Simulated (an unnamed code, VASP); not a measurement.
# Sr2TeS: VASP beside the unnamed code

Contents of INCAR:

```
SYSTEM = Sr2TeS
  PREC = Accurate
  ENCUT = 500
  EDIFF = 1E-6
  ISMEAR = 0
  SIGMA = 0.01
  LREAL = .FALSE.
  LASPH = .TRUE.
  NELM = 120
  ALGO = Normal
  ISIF = 2
  LWAVE = .FALSE.
  LCHARG = .TRUE.
  GGA = PE
  LELF = .TRUE.
  LVHAR = .TRUE.
  NBANDS = 24
  GGA_COMPAT = .FALSE.
```

Contents of KPOINTS:

```
Automatic mesh
0
G
  6 6 4
  0 0 0
```

POSCAR

```
Sr2TeS
1.0
    4.5333613764      0.0000000000      0.0000000000
    0.0000000000      4.5333613764      0.0000000000
    0.0000000000      0.0000000000      6.4137235356
S Sr Te
1 2 1
Direct
    0.0000000000      0.0000000000      0.0000000000
    0.0000000000      0.0000000000      0.5000000000
    0.5000000000      0.5000000000      0.0000000000
    0.5000000000      0.5000000000      0.5000000000
```

Input for the unnamed code:

```yaml
crystal:
  lattice:
    - [4.5333613764, 0.0, 0.0]
    - [0.0, 4.5333613764, 0.0]
    - [0.0, 0.0, 6.4137235356]
  atoms:
    - { symbol: S, position: [0.0, 0.0, 0.0] }
    - { symbol: Sr, position: [0.0, 0.0, 0.5] }
    - { symbol: Te, position: [0.5, 0.5, 0.5] }
    - { symbol: Sr, position: [0.5, 0.5, 0.0] }
kpoints:
  mp_grid: { grid: [6, 6, 4] }
hamiltonian:
  xc: pbe
scf:
  occupations: { method: fixed }
output:
  optics: { e_range: [0, 14], de: 0.05, sigma: 0.1, bands: auto }
```

Alike in both runs: task single point; functional PBE; k mesh 6 × 6 × 4; no spin polarisation.

|  | VASP | unnamed code |
| --- | --- | --- |
| version | VASP 6.6.1 | unnamed code |
| potentials or method | VASP PAW PBE potentials, release 64 (S, Sr_sv, Te) | plane waves, PAW |
| plane-wave cutoff (eV) | 500 | 420 |
| occupations | gaussian, width 0.01 eV | fixed |
| valence electrons in the cell | 32 | 42 |

```csv
,VASP,unnamed code,unnamed code less VASP
gap on the k mesh at the Fermi level (eV),1.94,1.97,+0.026
```

VASP's potentials hold 32 valence electrons a cell and the unnamed code's 42, so a difference there can come from the potentials and not from the codes.

Neither program's run includes spin-orbit coupling.

How long it took:

|  | VASP | unnamed code |
| --- | --- | --- |
| wall time | not given | 76 s |
| run on | 1 core | 4 threads |
| processor | Intel Xeon 8259CL | Arm Neoverse N1 |
| launch command | `mpirun -np 1 vasp_std > vasp.out` | `dft run input.yaml --threads 4 --pin off --max-ram 3686MiB --backend cpu --events-out ev --progress --plain --runs-dir out` |

Each run was timed once on a shared host, so it is rough. A run may also have computed things that aren't shown. The unnamed code was a development build.
